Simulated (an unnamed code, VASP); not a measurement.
# One calculation of TiS2, two programs

File INCAR:

```
SYSTEM = TiS2
  PREC = Accurate
  ENCUT = 400
  EDIFF = 1E-8
  ISMEAR = -1
  SIGMA = 0.05
  LREAL = .False.
  LASPH = .True.
  NELM = 120
  ALGO = Normal
  ISIF = 2
  LWAVE = .False.
  LCHARG = .False.
  GGA = PE
  LEFG = .True.
  NBANDS = 19
  GGA_COMPAT = .False.
```

Contents of KPOINTS:

```
Automatic mesh
0
Gamma
  14 14 7
  0 0 0
```

Contents of POSCAR:

```
TiS2
1.0
    3.3891005499      0.0000000000      0.0000000000
   -1.6945502750      2.9350471722      0.0000000000
    0.0000000000      0.0000000000      5.6567773718
Ti S
1 2
Direct
    0.0000000000      0.0000000000      0.0000000000
    0.3333333333      0.6666666667      0.2500000000
    0.6666666667      0.3333333333      0.7500000000
```

Input for the unnamed code:

```yaml
crystal:
  lattice:
    - [3.3891005499, 0.0, 0.0]
    - [-1.694550275, 2.9350471722, 0.0]
    - [0.0, 0.0, 5.6567773718]
  atoms:
    - { symbol: Ti, position: [0.0, 0.0, 0.0] }
    - { symbol: S, position: [0.3333333333, 0.6666666667, 0.25] }
    - { symbol: S, position: [0.6666666667, 0.3333333333, 0.75] }
kpoints:
  mp_grid: { grid: [14, 14, 7] }
scf:
  occupations: { method: fermi_dirac, width: 0.05 }
hamiltonian:
  xc: pbe
  pseudopotentials: { kind: paw }
output:
  forces: true
  stress: true
  eigenvalues: true
  efg: { contact_densities: true }
```

Change from the starting cell: volume scaled by 0.98, PAW files.

Alike in both runs: task electric field gradients; functional PBE; k mesh 14 × 14 × 7; occupations fermi-dirac, width 0.05 eV; no spin polarisation.

|  | VASP | unnamed code |
| --- | --- | --- |
| version | VASP 6.6.1 | unnamed code |
| potentials or method | VASP PAW PBE potentials, release 64 (Ti_sv, S) | PAW with the unnamed code's default frozen-core files, scalar-relativistic |
| plane-wave cutoff (eV) | 400 | 420 |
| valence electrons in the cell | 24 | 24 |

The unnamed code gave:

| Property | Result |
| --- | --- |
| pressure (GPa) | 2.5 |
| traceless stress, the component that is largest in VASP (GPa) | 0.58 |
| rms of the force components (eV/Å) | 0.039 |
| size of Vzz on the site where it differs most (V/Å²) | 21.0 |

Problem. What did VASP give for the same quantities?

Solution. Pressure (GPa): 2.3; traceless stress, the component that is largest in VASP (GPa): 0.63; rms of the force components (eV/Å): 0.046; size of Vzz on the site where it differs most (V/Å²): 20.1.

Atom by atom the forces differ by 0.007 eV/Å (rms over components).

Time and hardware:

|  | unnamed code | VASP |
| --- | --- | --- |
| wall time | 6.3 s | not given |
| run on | 1 thread | 1 core |
| processor | Arm Neoverse V2 | Intel Xeon 8259CL |
| launch command | `dft run input.yaml --threads 1 --pin off --max-ram 6144MiB --backend cpu --events-out ev --progress --plain --runs-dir out` | `mpirun -np 1 vasp_std > vasp.out` |

Each run was timed once on a host shared with other jobs, which can slow it. A time includes anything else that the run computed. The unnamed code was a development build. These times show the scale of the cost.
